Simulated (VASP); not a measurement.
# Ge (P6_3/mmc) in VASP: a series of runs

The runs below take Ge through relaxation of cell and atoms, with PBEsol.

All numbers are computed with VASP 6.6.1; they aren't measurements. Logs are shortened: lines on timing, memory, paths and dates and some standing lists are left out, and cuts for length are marked.

**1. The cell of the first run**

Symmetry: P6_3/mmc, No. 194, hexagonal system. Conventional cell: a = 2.206 Å, b = 2.206 Å, c = 3.615 Å, α = 90.00°, β = 90.00°, γ = 120.00°. Within 2.9 Å of Ge (site symmetry -6m2) lie 12 Ge at 2.21 Å.

This isn't the form of Ge at room conditions, which is diamond.

**2. Relaxation of cell and atoms, PBEsol, target pressure 470 GPa, at which the enthalpy is minimised**

File INCAR:

```
  ALGO = Normal
  EDIFF = 1E-7
  EDIFFG = -0.005
  ENCUT = 600
  GGA = PS
  IBRION = 2
  ISIF = 3
  ISMEAR = -1
  LASPH = T
  LCHARG = F
  LREAL = F
  LWAVE = F
  NELM = 60
  NSW = 32
  PREC = Accurate
  PSTRESS = 4700.0
  SIGMA = 0.1
```

File KPOINTS:

```
k-points
0
Gamma
  20 20 11
```

File POSCAR:

```
Ge
1.0
    2.2060869133      0.0000000000      0.0000000000
   -1.1030434566      1.9105273098      0.0000000000
    0.0000000000      0.0000000000      3.6153227878
Ge
2
Direct
    0.3333333333      0.6666666667      0.2500000000
    0.6666666667      0.3333333333      0.7500000000
```

Potentials or basis: VASP PAW PBE potentials, release 64 (Ge_d).

Launch:

```sh
$ cat potpaw_PBE.64/Ge_d/POTCAR > POTCAR
$ mpirun -np 1 vasp_std > vasp.out
```

OUTCAR:

```text
EDIFF = 1E-7
   EDIFFG = -0.005
   ENCUT = 600
   GGA = PS
   IBRION = 2
   ISIF = 3
   ISMEAR = -1
   LASPH = T
   LREAL = F
   NELM = 60
   NSW = 32
   PREC = Accurate
   PSTRESS = 4700.0

 ion  position               nearest neighbor table
   1  0.333  0.667  0.250-   2 2.21   2 2.21   2 2.21   2 2.21   2 2.21   2 2.21
   2  0.667  0.333  0.750-   1 2.21   1 2.21   1 2.21   1 2.21   1 2.21   1 2.21

  LATTYP: Found a hexagonal cell.
 ALAT       =     2.2060869133
 C/A-ratio  =     1.6387943585

  Lattice vectors:

 A1 = (   2.2060869133,   0.0000000000,   0.0000000000)
 A2 = (  -1.1030434566,   1.9105273098,   0.0000000000)
 A3 = (   0.0000000000,   0.0000000000,   3.6153227878)

Analysis of symmetry for initial positions (statically):
=====================================================================
 Subroutine PRICEL returns:
 Original cell was already a primitive cell.

 Routine SETGRP: Setting up the symmetry group for a
 hexagonal supercell.

 Subroutine GETGRP returns: Found 24 space group operations
 (whereof 12 operations were pure point group operations)
 out of a pool of 24 trial point group operations.

The static configuration has the point symmetry D_3d.
 The point group associated with its full space group is D_6h.

Analysis of symmetry for dynamics (positions and initial velocities):
=====================================================================
 Subroutine PRICEL returns:
 Original cell was already a primitive cell.

 Routine SETGRP: Setting up the symmetry group for a
 hexagonal supercell.

 Subroutine GETGRP returns: Found 24 space group operations
 (whereof 12 operations were pure point group operations)
 out of a pool of 24 trial point group operations.

The dynamic configuration has the point symmetry D_3d.
 The point group associated with its full space group is D_6h.

 Subroutine INISYM returns: Found 24 space group operations
 (whereof 12 operations are pure point group operations),
 and found     1 'primitive' translations

----------------------------------------------------------------------------------------

                                     Primitive cell

  volume of cell :      15.2378

  direct lattice vectors                    reciprocal lattice vectors
[... 86 lines left out ...]
   NELM   =     60;   NELMIN=  2; NELMDL= -5     # of ELM steps
   EDIFF  = 0.1E-06   stopping-criterion for ELM
   LREAL  =      F    real-space projection
   EDIFFG = -.5E-02   stopping-criterion for IOM
   NSW    =     32    number of steps for IOM
   IBRION =      2    ionic relax: 0-MD 1-quasi-New 2-CG
   NFREE  =      1    steps in history (QN), initial steepest desc. (CG)
   ISIF   =      3    stress and relaxation
   ISYM   =      2    0-nonsym 1-usesym 2-fastsym
   POTIM  = 0.5000    time-step for ionic-motion
   TEBEG  =    0.0;   TEEND  =   0.0 temperature during run
   PSTRESS= 4700.0 pullay stress
   NELECT =      28.0000    total number of electrons
   NUPDOWN=      -1.0000    fix difference up-down
   EMIN   =  10.00;   EMAX   =-10.00  energy-range for DOS
   EFERMI =   0.00;   METHOD = LEGACY
   ISMEAR =    -1;   SIGMA  =   0.10  broadening in eV -4-tet -1-fermi 0-gaus
   EFERMI_NEDOS =   21; number of points for ismear=-14 and -15
   IALGO  =     38    algorithm
   IMIX   =      4    mixing-type and parameters
     AMIX     =   0.40;   BMIX     =  1.00
     AMIX_MAG =   1.60;   BMIX_MAG =  1.00
  volume/ion in A,a.u.               =       7.62        51.41
  Fermi-wavevector in a.u.,A,eV,Ry     =   2.005179  3.789239 54.705538  4.020744
  Thomas-Fermi vector in A             =   3.019468
   LORBIT       =      0    0 simple, 1 ext, 2 COOP (PROOUT), +10 PAW based schemes
   GGA     = PS    functional components
   LHFCALC =     F    Hartree Fock is set to
   AEXX    =    0.0000 exact exchange contribution
   IVDW    =     0    specifies the selected vdW correction
   LEPSILON=     F    determine dielectric tensor
   LRPA    =     F    only Hartree local field effects (RPA)
 conjugate gradient relaxation of ions
 non-spin polarized calculation
  energy-cutoff  :      600.00
  volume of cell :       15.24
 maximum number of plane-waves:       537
 NGX is ok and might be reduce to    18

--------------------------------------- Ionic step        1  -------------------------------------------

 number of electron      27.9999985 magnetization

 Free energy of the ion-electron system (eV)
  ---------------------------------------------------
  ext. energy  EPLUGINS =         0.00000000
  ---------------------------------------------------
  free energy    TOTEN  =         4.73216730 eV

  energy without entropy =        4.74737550  energy(sigma->0) =        4.73977140

------------------------ aborting loop because EDIFF is reached ----------------------------------------

  FORCE on cell =-STRESS in cart. coord.  units (eV):
  Direction    XX          YY          ZZ          XY          YZ          ZX
  --------------------------------------------------------------------------------------
  -------------------------------------------------------------------------------------
  Total       45.0735427     45.0735427     45.0393422      0.0000000      0.0000000      0.0000000
  in kB     4739.2468476   4739.2468472   4735.6508366      0.0000001      0.0000000      0.0000000
  external PRESSURE =      38.0481771 kB  Pullay stress =    4700.0000000 kB
[... 177 lines left out ...]
--------------------------------------- Ionic step        6  -------------------------------------------

 number of electron      27.9999985 magnetization

 Free energy of the ion-electron system (eV)
  ---------------------------------------------------
  ext. energy  EPLUGINS =         0.00000000
  ---------------------------------------------------
  free energy    TOTEN  =         4.62770537 eV

  energy without entropy =        4.64292578  energy(sigma->0) =        4.63531558

 E-fermi :  22.1613     XC(G=0): -16.9319

 val. band max:       22.1592023573   @ k =   0.2000   0.1000   0.0909
 cond. band min:      22.1858851842   @ k =   0.2500   0.1500   0.3636
 fundamental gap:      0.0266828269
 Fermi energy:        22.1613157889

 k-point     1 :       0.0000    0.0000    0.0000
  band No.  band energies     occupation
      1      -5.7923      2.00000
      2      -5.1524      2.00000
      3      -5.0736      2.00000
      4      -5.0736      2.00000
      5      -4.9496      2.00000
      6      -4.9496      2.00000
[... 481 lines left out ...]
      5      -4.9391      2.00000
      6      -4.6666      2.00000
[... 10 lines left out ...]
     17      30.8826      0.00000
     18      35.7249      0.00000

 [... further k-points ...]
[... 5 lines left out ...]
  --------------------------------------------------------------------------------------
  -------------------------------------------------------------------------------------
  Total       44.8061025     44.8061025     44.8069752      0.0000000     -0.0000000      0.0000000
  in kB     4700.1871907   4700.1871900   4700.2787432      0.0000003     -0.0000000      0.0000000
  external PRESSURE =       0.2177080 kB  Pullay stress =    4700.0000000 kB
[... 21 lines left out ...]
  energy  without entropy=        4.6429257843  energy(sigma->0) =        4.63531558

  enthalpy is  TOTEN    =        49.4320234019 eV   P V=       44.8043180337

 reached required accuracy - stopping structural energy minimisation
```

CONTCAR:

```text
Ge
   1.00000000000000
     2.2080686745385711    0.0000000000333027    0.0000000000000000
    -1.1040343371903998    1.9122435652745216   -0.0000000000000000
     0.0000000000000000   -0.0000000000000000    3.6172357218693429
  Ge
     2
Direct
     0.3333333332999970    0.6666666667000030    0.2500000000000000
     0.6666666667000030    0.3333333332999970    0.7500000000000000

  0.00000000E+00  0.00000000E+00  0.00000000E+00
  0.00000000E+00  0.00000000E+00  0.00000000E+00
```

Wall time 4.9 min (1 thread of Intel Xeon Platinum 8375C at 2.90GHz (Ice Lake), shared host); peak memory 0.19 GiB.

What came out:

```
Free energy                                                : 4.6277 eV
Relaxed volume                                             : 7.64 Å³/atom
Relaxed cell                                               : a = 2.208 Å, b = 2.208 Å, c = 3.617 Å, α = 90.00°, β = 90.00°, γ = 120.00°
Space group after relaxing (to 0.1 Å)                      : P6_3/mmc (No. 194)
Energy change on relaxing (the run minimises the enthalpy) : -52.2 meV/atom
Ionic steps                                                : 6
Pressure after relaxing                                    : 470.0 GPa
Band gap on the k mesh                                     : zero (bands 14 and 15 overlap by 20.20 eV)
```

Step by step:
| step | energy change (eV) | largest force (eV/Å) | pressure (GPa) | volume (Å³) |
| --- | --- | --- | --- | --- |
| 1 | 0.0000 | 0.0000 | 473.80 | 15.24 |
| 2 | -1.1381 | 0.0000 | 432.91 | 15.64 |
| 3 | -0.1071 | 0.0000 | 469.89 | 15.27 |
| 4 | -0.1042 | 0.0000 | 470.10 | 15.27 |
| 5 | -0.1048 | 0.0000 | 470.01 | 15.27 |
| 6 | -0.1045 | 0.0000 | 470.02 | 15.27 |

Final structure:
```cif
data_structure
_symmetry_space_group_name_H-M 'P 1'
_symmetry_Int_Tables_number 1
_cell_length_a 2.2081
_cell_length_b 2.2081
_cell_length_c 3.6172
_cell_angle_alpha 90.000
_cell_angle_beta 90.000
_cell_angle_gamma 120.000
_cell_volume 15.27
loop_
_atom_site_label
_atom_site_type_symbol
_atom_site_fract_x
_atom_site_fract_y
_atom_site_fract_z
_atom_site_occupancy
Ge1 Ge 0.33333 0.66667 0.25000 1
Ge2 Ge 0.66667 0.33333 0.75000 1
```

Levels at points of the mesh, in eV from the Fermi level:
| k point | band 10 | band 11 | band 12 | band 13 | band 14 | band 15 | band 16 | band 17 | band 18 |
| --- | --- | --- | --- | --- | --- | --- | --- | --- | --- |
| (0.00, 0.00, 0.00) | -26.29 | -25.29 | -14.15 | -10.99 | 14.98 | 14.98 | 16.00 | 17.30 | 17.30 |
| (0.50, 0.00, 0.00) | -26.15 | -14.54 | -13.58 | -3.81 | -2.92 | -0.56 | 0.08 | 4.15 | 11.07 |

Caveat: the cell is relaxed towards a set pressure, so the run minimises the enthalpy, not the energy; the PAW data sets were made with another functional, which shifts forces and pressure a little.

**3. Relaxation of cell and atoms, PBEsol, target pressure 470 GPa, at which the enthalpy is minimised**

This run uses another cell than the first one, of 7.64 Å³/atom.

File INCAR:

```
  PREC = Accurate
  ENCUT = 600
  EDIFF = 1E-6
  ISMEAR = -1
  SIGMA = 0.1
  LREAL = False
  LASPH = True
  NELM = 100
  ALGO = Normal
  ISIF = 3
  LWAVE = False
  LCHARG = False
  GGA = PS
  IBRION = 2
  NSW = 60
  EDIFFG = -0.005
  PSTRESS = 4700.0
```

File KPOINTS:

```
Automatic mesh
0
Gamma
  20 20 11
```

File POSCAR:

```
Ge
1.0
    2.2169536850      0.0000000000      0.0000000000
   -1.1084768425      1.9199382102      0.0000000000
    0.0000000000      0.0000000000      3.5914649696
Ge
2
Direct
    0.3333333333      0.6666666667      0.2500000000
    0.6666666667      0.3333333333      0.7500000000
```

Potentials or basis: VASP PAW PBE potentials, release 64 (Ge_d).

Launch:

```sh
$ cat potpaw_PBE.64/Ge_d/POTCAR > POTCAR
$ mpirun -np 1 vasp_std > vasp.out
```

Run time: 4.8 min. Hardware: 1 thread of Intel Xeon Platinum 8375C at 2.90GHz (Ice Lake), shared host; peak memory 0.2 GiB.

Results (log left out):

| Quantity | Value |
| --- | --- |
| Free energy | 4.6298 eV |
| Relaxed volume | 7.64 Å³/atom |
| Relaxed cell | a = 2.208 Å, b = 2.208 Å, c = 3.617 Å, α = 90.00°, β = 90.00°, γ = 120.00° |
| Space group after relaxing (to 0.1 Å) | P6_3/mmc (No. 194) |
| Energy change on relaxing (the run minimises the enthalpy) | +18.5 meV/atom |
| Ionic steps | 5 |
| Pressure after relaxing | 470.0 GPa |
| Band gap on the k mesh | zero (bands 14 and 15 overlap by 20.20 eV) |

Stress tensor (GPa, compression positive):
```
470.04   0.00   0.00
  0.00 470.04   0.00
  0.00   0.00 469.91
```

The path:
| step | energy change (eV) | largest force (eV/Å) | pressure (GPa) | volume (Å³) |
| --- | --- | --- | --- | --- |
| 1 | 0.0000 | 0.0000 | 468.81 | 15.29 |
| 2 | 0.3953 | 0.0000 | 482.61 | 15.16 |
| 3 | 0.1234 | 0.0000 | 473.08 | 15.24 |
| 4 | -0.6025 | 0.0000 | 447.05 | 15.50 |
| 5 | 0.0369 | 0.0000 | 469.99 | 15.27 |

Final structure:
```
Ge
1.0
     2.20796    0.00000    0.00000
    -1.10398    1.91215    0.00000
     0.00000    0.00000    3.61743
Ge
2
Cartesian
  0.0000 1.2748 0.9044
  1.1040 0.6374 2.7131
```

Levels at points of the mesh, in eV from the Fermi level:
| k point | band 12 | band 13 | band 14 | band 15 | band 16 | band 17 |
| --- | --- | --- | --- | --- | --- | --- |
| (0.00, 0.00, 0.00) | -14.15 | -10.99 | 14.98 | 14.98 | 16.00 | 17.30 |
| (0.50, 0.00, 0.00) | -13.58 | -3.81 | -2.92 | -0.56 | 0.07 | 4.15 |

Caveat: the cell is relaxed towards a set pressure, so the run minimises the enthalpy, not the energy; the PAW data sets were made with another functional, which shifts forces and pressure a little.

The gap in the log of VASP goes by the Fermi energy; the results here count the filled bands.